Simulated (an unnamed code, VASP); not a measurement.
## Be3H4Br2 in VASP and in the unnamed code

Contents of INCAR:

```
SYSTEM = Be3H4Br2
  PREC = Accurate
  ENCUT = 1230
  EDIFF = 1E-7
  ISMEAR = 0
  SIGMA = 0.1
  LREAL = .False.
  LASPH = .True.
  NELM = 120
  ALGO = Normal
  ISIF = 3
  LWAVE = .False.
  LCHARG = .False.
  GGA = PE
  IBRION = 2
  NSW = 90
  EDIFFG = -0.04
  GGA_COMPAT = .False.
  NELMIN = 4
```

Contents of KPOINTS:

```
regular mesh
0
Gamma
  6 6 2
  0 0 0
```

POSCAR

```
Be3H4Br2
1.0
    3.1610573400      0.0000000000      0.0000000000
   -1.5805286700      2.7375559600      0.0000000000
    0.0000000000      0.0000000000      7.7429775300
Be H Br
3 4 2
Direct
    0.6666666700      0.3333333300      0.8333333300
    0.0000000000      0.0000000000      0.5000000000
    0.3333333300      0.6666666700      0.1666666700
    0.3333333300      0.6666666700      0.4166666700
    0.6666666700      0.3333333300      0.0833333300
    0.6666666700      0.3333333300      0.5833333300
    0.3333333300      0.6666666700      0.9166666700
    0.0000000000      0.0000000000      0.7500000000
    0.0000000000      0.0000000000      0.2500000000
```

Input for the unnamed code:

```yaml
crystal:
  lattice:
    - [3.16105734, 0.0, 0.0]
    - [-1.58052867, 2.73755596, 0.0]
    - [0.0, 0.0, 7.74297753]
  atoms:
    - { symbol: Be, position: [0.66666667, 0.33333333, 0.83333333] }
    - { symbol: Be, position: [0.0, 0.0, 0.5] }
    - { symbol: Be, position: [0.33333333, 0.66666667, 0.16666667] }
    - { symbol: H, position: [0.33333333, 0.66666667, 0.41666667] }
    - { symbol: H, position: [0.66666667, 0.33333333, 0.08333333] }
    - { symbol: H, position: [0.66666667, 0.33333333, 0.58333333] }
    - { symbol: H, position: [0.33333333, 0.66666667, 0.91666667] }
    - { symbol: Br, position: [0.0, 0.0, 0.75] }
    - { symbol: Br, position: [0.0, 0.0, 0.25] }
basis:
  ecutwfc: 420
kpoints:
  mp_grid: { grid: [6, 6, 2] }
hamiltonian:
  xc: pbe
scf:
  occupations: { method: gaussian, width: 0.1 }
  lower_state_search: "off"
output:
  forces: true
  stress: true
  eigenvalues: true
relax:
  adjacent_minimum: "off"
  f_tol: 0.04
  max_steps: 70
  cell: { stress_tol: 0.4 }
```

Alike in both runs: task relaxation of cell and atoms; functional PBE; k mesh 6 × 6 × 2; occupations gaussian, width 0.1 eV; no spin polarisation.

|  | VASP | unnamed code |
| --- | --- | --- |
| version | VASP 6.6.1 | unnamed code |
| potentials or method | VASP PAW PBE potentials, release 64 (Be, H_h, Br), cutoff 1230 eV | scalar-relativistic, plane waves, PAW |
| valence electrons in the cell | 24 | 24 |

|  | VASP | unnamed code | unnamed code less VASP |
| --- | --- | --- | --- |
| gap on the k mesh at the Fermi level, each at its own relaxed structure (eV) | none | none | - |
| relaxed volume (Å³/atom) | 12.96 | 10.47 | -2.490 |
| relaxed length of the cell vector where the two differ most in proportion (Å) | 12.516 | 9.701 | -2.8149 |

A gap of «none» marks a metal or a gap that the smearing closes. One of these differences is far larger than is usual between the two programs; its cause wasn't traced.

The k mesh is coarse, so the values compare programs but aren't converged. Noted on VASP's run: the volume moved by over 15 %.

Time and hardware:

|  | VASP | unnamed code |
| --- | --- | --- |
| wall time | not given | 24 s |
| run on | 1 core | 1 thread |
| processor | Intel Xeon 6975P-C (Granite Rapids) | Arm Neoverse V1 |
| launch command | `mpirun -np 1 vasp_std > vasp.out` | `dft run input.yaml --threads 1 --pin off --max-ram 2048MiB --backend cpu --events-out ev --progress --plain --runs-dir out` |

Each time is that of a single run on a shared host, so it is rough. The unnamed code's time covers its whole relaxation, of 13 steps. The unnamed code was a development build. These times show the scale of the cost.
